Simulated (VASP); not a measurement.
Here is a VASP 6.6.1 calculation.

Contents of POSCAR:

```
Rh
1.0
   -1.5144787490      1.5144787490      1.5144787490
    1.5144787490     -1.5144787490      1.5144787490
    1.5144787490      1.5144787490     -1.5144787490
Rh
1
Direct
    0.0000000000      0.0000000000      0.0000000000
```

File INCAR.step1:

```
SYSTEM = Rh
ALGO     = Normal         ! electronic algorithm
EDIFF    = 1E-4           ! SCF threshold, eV
ENCUT    = 520            ! plane-wave cutoff, eV
GGA      = PE             ! functional
ISMEAR   = -1             ! smearing method
LASPH    = .TRUE.         ! aspherical terms in the spheres
LCHARG   = .FALSE.        ! write CHGCAR
LREAL    = .FALSE.        ! projectors in reciprocal space
LWAVE    = .TRUE.         ! write WAVECAR
NBANDS   = 14             ! bands
NELM     = 100            ! most SCF steps
PREC     = Accurate       ! precision mode
SIGMA    = 0.05           ! smearing width, eV
```

Contents of INCAR.step2:

```
SYSTEM = Rh
ALGO     = Normal         ! electronic algorithm
EDIFF    = 1E-8           ! SCF threshold, eV
ENCUT    = 520            ! plane-wave cutoff, eV
ISIF     = 2              ! what is computed and relaxed
ISMEAR   = -1             ! smearing method
ISTART   = 1            
LASPH    = .TRUE.         ! aspherical terms in the spheres
LCHARG   = .FALSE.        ! write CHGCAR
LEFG     = .TRUE.       
LMIXTAU  = .TRUE.       
LREAL    = .FALSE.        ! projectors in reciprocal space
LWAVE    = .FALSE.        ! write WAVECAR
METAGGA  = R2SCAN         ! meta-GGA
NBANDS   = 14             ! bands
NELM     = 100            ! most SCF steps
PREC     = Accurate       ! precision mode
SIGMA    = 0.05           ! smearing width, eV
```

The input KPOINTS:

```
k-points
0
G
  16 16 16
  0 0 0
```

Potentials or basis: VASP PAW PBE potentials, release 64 (Rh_pv).

Command:

```sh
$ cat potpaw_PBE.64/Rh_pv/POTCAR > POTCAR
$ cp INCAR.step1 INCAR
$ mpirun -np 1 vasp_std > vasp.out
$ cp INCAR.step2 INCAR
$ mpirun -np 1 vasp_std > vasp.out
```

(1) What does it give for the pressure?

## Answers

(1) 5.3 GPa.

Caveat: without QUAD_EFG the Cq values of the log hold for a quadrupole moment of 1 mb, not for the nuclei; the PAW data sets were made with another functional, which shifts forces and pressure a little.

Time and hardware: the VASP run behind this took 43 s (wall time) on one MPI rank of Intel Xeon 6975P-C (Granite Rapids). The host was shared with other jobs, which can slow a run.
